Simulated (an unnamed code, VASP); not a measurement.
## NaFe: VASP beside the unnamed code

INCAR

```
  ALGO = Fast
  EDIFF = 1E-6
  EDIFFG = -0.04
  ENCUT = 600
  GGA = PE
  IBRION = 2
  ISIF = 3
  ISMEAR = 0
  ISPIN = 2
  LASPH = T
  LCHARG = F
  LMAXMIX = 4
  LORBIT = 11
  LREAL = F
  LWAVE = F
  MAGMOM = 0 3.32
  NELM = 150
  NSW = 90
  PREC = Accurate
  SIGMA = 0.1
```

File KPOINTS:

```
k-points
0
Gamma
  6 6 6
```

File POSCAR:

```
NaFe
1.0
    3.1895416935      0.0000000000      0.0000000000
    0.0000000000      3.1895416935      0.0000000000
    0.0000000000      0.0000000000      3.1895416935
Na Fe
1 1
Direct
    0.0000000000      0.0000000000      0.0000000000
    0.5000000000      0.5000000000      0.5000000000
```

Input for the unnamed code:

```yaml
crystal:
  lattice:
    - [3.1895416935, 0.0, 0.0]
    - [0.0, 3.1895416935, 0.0]
    - [0.0, 0.0, 3.1895416935]
  atoms:
    - { symbol: Na, position: [0.0, 0.0, 0.0] }
    - { symbol: Fe, position: [0.5, 0.5, 0.5], spin: 3.32 }
basis:
  ecutwfc: 420
kpoints:
  mp_grid: { grid: [6, 6, 6] }
hamiltonian:
  xc: pbe
scf:
  occupations: { method: gaussian, width: 0.1 }
  lower_state_search: "off"
output:
  forces: true
  stress: true
  eigenvalues: true
  populations: true
magnetization:
  spin_polarized: true
relax:
  adjacent_minimum: "off"
  f_tol: 0.04
  max_steps: 70
  cell: { stress_tol: 0.4 }
```

Alike in both runs: task relaxation of cell and atoms; functional PBE; k mesh 6 × 6 × 6; occupations gaussian, width 0.1 eV; collinear spin.

|  | VASP | unnamed code |
| --- | --- | --- |
| version | VASP 6.6.1 | unnamed code |
| potentials or method | VASP PAW PBE potentials, release 64 (Na_pv, Fe), cutoff 600 eV | scalar-relativistic, plane waves, PAW |
| valence electrons in the cell | 15 | 25 |

```tsv
	VASP	unnamed code	unnamed code less VASP
gap on the k mesh at the Fermi level, each at its own relaxed structure (eV)	none	none	-
net moment per atom (μB)	1.50	1.50	+0.002
size of the moment on the site where the two differ most (μB)	3.06	3.12	+0.056
relaxed volume (Å³/atom)	19.92	19.68	-0.242
relaxed length of the cell vector where the two differ most in proportion (Å)	3.416	3.402	-0.0139
```

Site moments also hang on the region over which each program counts them. A gap of «none» marks a metal or a gap that the smearing closes. VASP's potentials hold 15 valence electrons a cell and the unnamed code's 25, so a difference there can come from the potentials and not from the codes.

Noted on VASP's run: the volume moved by over 15 %.

Run times:

|  | VASP | unnamed code |
| --- | --- | --- |
| wall time | not given | 6.3 s |
| run on | 1 core | 1 thread |
| processor | AMD EPYC 7R13 (Zen 3) | AMD EPYC 9B14 (Zen 4) |
| launch command | `mpirun -np 1 vasp_std > vasp.out` | `dft run input.yaml --threads 1 --pin off --max-ram 2560MiB --backend cpu --events-out ev --progress --plain --runs-dir out` |

Each time is that of a single run on a host shared with other jobs, which can slow it. The unnamed code's time covers its whole relaxation, of 6 steps. The unnamed code was a development build. These times show the scale of the cost.
